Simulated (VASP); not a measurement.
TiO2:

```xyz
6
Lattice="4.5963 -0.1317 -0.0661 -0.1317 4.6570 -0.0429 -0.0423 -0.0274 3.0008" Properties=species:S:1:pos:R:3 pbc="T T T"
Ti   -0.0973   -0.0359    0.0693
Ti    2.2603    2.2854    1.4906
O     1.4124    1.3878   -0.0195
O     3.0987    3.1796   -0.1124
O     0.8419    3.7354    1.4226
O     3.7381    0.7839    1.4263
```

```yaml
Program: VASP 6.6.1
Task: relaxation of cell and atoms
Functional: PBE
Potentials_or_basis: VASP PAW PBE potentials, release 64 (Ti_sv, O)
Cutoff: 600 eV
k_mesh: 3 × 3 × 5
Occupations: fermi-dirac, width 0.02 eV
Spin: no spin polarisation
```

At the start: pressure 3.1 GPa; volume 10.69 Å³/atom.

Problem. Where does the relaxation end?

Solution. Over 48 steps the energy falls by 81.4 meV/atom and the volume is 10.73 Å³/atom (+0.3 %); space group P1 (No. 1, to 0.1 Å) before, P4_2nm (No. 102, to 0.1 Å).

Step by step:
```tsv
step	energy change (eV)	largest force (eV/Å)	pressure (GPa)	volume (Å³)
1	0.0000	3.0507	3.06	64.16
3	-0.4444	0.5077	-2.63	65.17
5	-0.4709	0.2406	2.23	63.74
7	-0.4816	0.1399	-0.31	64.35
9	-0.4839	0.0739	0.04	64.26
11	-0.4847	0.0530	-0.04	64.28
13	-0.4850	0.0366	0.03	64.24
15	-0.4852	0.0500	0.06	64.22
17	-0.4858	0.0827	-0.32	64.28
19	-0.4861	0.0762	-0.16	64.23
21	-0.4865	0.0600	0.12	64.17
23	-0.4868	0.0540	-0.01	64.22
25	-0.4873	0.0451	-0.01	64.27
27	-0.4877	0.0393	0.02	64.30
29	-0.4882	0.0377	0.02	64.35
31	-0.4884	0.0246	0.00	64.38
33	-0.4884	0.0123	-0.01	64.39
35	-0.4884	0.0078	0.01	64.38
37	-0.4884	0.0078	-0.02	64.38
39	-0.4885	0.0049	0.01	64.36
41	-0.4885	0.0049	0.04	64.35
43	-0.4885	0.0056	0.02	64.35
45	-0.4885	0.0034	-0.01	64.36
47	-0.4885	0.0022	0.00	64.36
48	-0.4885	0.0020	0.00	64.36
```

Final structure:
```
Ti O
1.0
     4.64968   -0.00090    0.00004
     0.00111    4.64886    0.00077
     0.00038    0.00013    2.97749
Ti O
2 4
Direct
  0.00578 0.00262 0.02783
  0.50571 0.50264 0.52745
  0.31000 0.30655 0.99038
  0.70153 0.69825 0.99040
  0.20155 0.80653 0.49039
  0.80999 0.19826 0.49045
```

Caveat: the k points lie up to 0.45 Å⁻¹ apart in the final cell.

Timing: the PBE cell relaxation behind this (6 atoms in its input) took 21 min on one MPI rank of Intel Xeon 8259CL. Command: `mpirun -np 1 vasp_std > vasp.out`. The host was shared with other jobs.
